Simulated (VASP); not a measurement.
Wanted: the native input for a VASP 6.6.1 run.

| Property | Result |
| --- | --- |
| Task | single point |
| Functional | PBE |
| Dispersion | D3(BJ) |
| Potentials or basis | VASP PAW PBE potentials, release 64 (Al, P) |
| Cutoff | 400 eV |
| k mesh | 9 × 9 × 1 |
| Occupations | gaussian, width 0.05 eV |
| Spin | no spin polarisation |
| Dipole correction | yes |
| Further INCAR settings | ALGO = Normal; EDIFF = 1e-06; NBANDS = 16; NELMDL = -8 |

The structure of AlP lies in POSCAR:

```
AlP
1.0
    3.9263055728      0.0000000000      0.0000000000
   -1.9631527864      3.4002803691      0.0000000000
    0.0000000000      0.0000000000     17.5175036457
Al P
2 2
Direct
    0.3333333333      0.6666666667      0.2655043296
    1.0000000000      1.0000000000      0.4994365012
    0.6666666667      0.3333333333      0.2568859177
    0.6666666667      1.3333333333      0.5083166606
```

This cell differs from its parent crystal: layers slid over each other, then relaxed in part.

One way to write it, as run:

INCAR

```
SYSTEM = AlP
ALGO     = Normal         ! electronic algorithm
DIPOL    = 0.5 0.5 0.383
EDIFF    = 1E-6           ! SCF threshold, eV
ENCUT    = 400            ! plane-wave cutoff, eV
GGA      = PE             ! functional
GGA_COMPAT= .False.      
IDIPOL   = 3            
ISIF     = 2              ! what is computed and relaxed
ISMEAR   = 0              ! smearing method
IVDW     = 12             ! dispersion correction
LASPH    = .True.         ! aspherical terms in the spheres
LCHARG   = .False.        ! write CHGCAR
LDIPOL   = .True.       
LREAL    = .False.        ! projectors in reciprocal space
LWAVE    = .False.        ! write WAVECAR
NBANDS   = 16             ! bands
NELM     = 120            ! most SCF steps
NELMDL   = -8           
PREC     = Accurate       ! precision mode
SIGMA    = 0.05           ! smearing width, eV
```

KPOINTS

```
k-points
0
Gamma
  9 9 1
  0 0 0
```

Potentials or basis: VASP PAW PBE potentials, release 64 (Al, P).

Command:

```sh
$ cat potpaw_PBE.64/Al/POTCAR potpaw_PBE.64/P/POTCAR > POTCAR
$ mpirun -np 1 vasp_std > vasp.out
```

It gave:

```yaml
Band_gap_on_the_k_mesh: 1.76 eV (least direct gap 1.99 eV)
Dispersion_energy_per_atom: -0.164 eV
```

Caveat: the cell differs from its parent crystal (layers slid over each other, then relaxed in part).

It took 99 s on 1 thread of Intel Xeon 8259CL, on a shared host, peak memory 0.29 GiB.
